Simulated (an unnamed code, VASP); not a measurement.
# One calculation of Li, two programs

Contents of INCAR:

```
SYSTEM = Li
ALGO     = Normal         ! electronic algorithm
EDIFF    = 1E-7           ! SCF threshold, eV
EDIFFG   = -0.01          ! ionic threshold
ENCUT    = 600            ! plane-wave cutoff, eV
GGA      = PE             ! functional
IBRION   = 2              ! ionic algorithm
ISIF     = 3              ! what is computed and relaxed
ISMEAR   = 0              ! smearing method
LASPH    = .TRUE.         ! aspherical terms in the spheres
LCHARG   = .FALSE.        ! write CHGCAR
LREAL    = .FALSE.        ! projectors in reciprocal space
LWAVE    = .FALSE.        ! write WAVECAR
NELM     = 100            ! most SCF steps
NSW      = 80             ! ionic steps
PREC     = Accurate       ! precision mode
SIGMA    = 0.1            ! smearing width, eV
```

The input KPOINTS:

```
k-points
0
G
  18 18 18
  0 0 0
```

Contents of POSCAR:

```
Li
1.0
   -1.7226671575      1.7226671575      2.5403706781
    1.7226671575     -1.7226671575      2.5403706781
    1.7226671575      1.7226671575     -2.5403706781
Li
1
Direct
    0.0000000000      0.0000000000      0.0000000000
```

Input for the unnamed code:

```yaml
crystal:
  lattice:
    - [-1.7226671575, 1.7226671575, 2.5403706781]
    - [1.7226671575, -1.7226671575, 2.5403706781]
    - [1.7226671575, 1.7226671575, -2.5403706781]
  atoms:
    - { symbol: Li, position: [0.0, 0.0, 0.0] }
basis:
  ecutwfc: 420
kpoints:
  mp_grid: { grid: [18, 18, 18] }
hamiltonian:
  xc: pbe
scf:
  occupations: { method: gaussian, width: 0.1 }
output:
  forces: true
  stress: true
  eigenvalues: true
relax:
  adjacent_minimum: "off"
  f_tol: 0.01
  max_steps: 60
  cell: { stress_tol: 0.1 }
```

Alike in both runs: task relaxation of cell and atoms; functional PBE; k mesh 18 × 18 × 18; occupations gaussian, width 0.1 eV; no spin polarisation.

```csv
,VASP,unnamed code
version,VASP 6.6.1,unnamed code
potentials or method,"VASP PAW PBE potentials, release 64 (Li_sv), cutoff 600 eV","scalar-relativistic, plane waves, PAW"
valence electrons in the cell,3,3
```

The unnamed code gave:

| Item | Value |
| --- | --- |
| gap on the k mesh at the Fermi level, each at its own relaxed structure (eV) | none |
| relaxed volume (Å³/atom) | 20.16 |
| relaxed cell length with the largest relative difference (Å) | 3.053 |

What did VASP give for the same quantities?

gap on the k mesh at the Fermi level, each at its own relaxed structure (eV): none; relaxed volume (Å³/atom): 20.07; relaxed cell length with the largest relative difference (Å): 3.054.

A gap of «none» marks a metal or a gap that the smearing closes.

Noted on VASP's run: the cutoff is short for stress, so the pressure is rough; the volume moved by over 15 %.
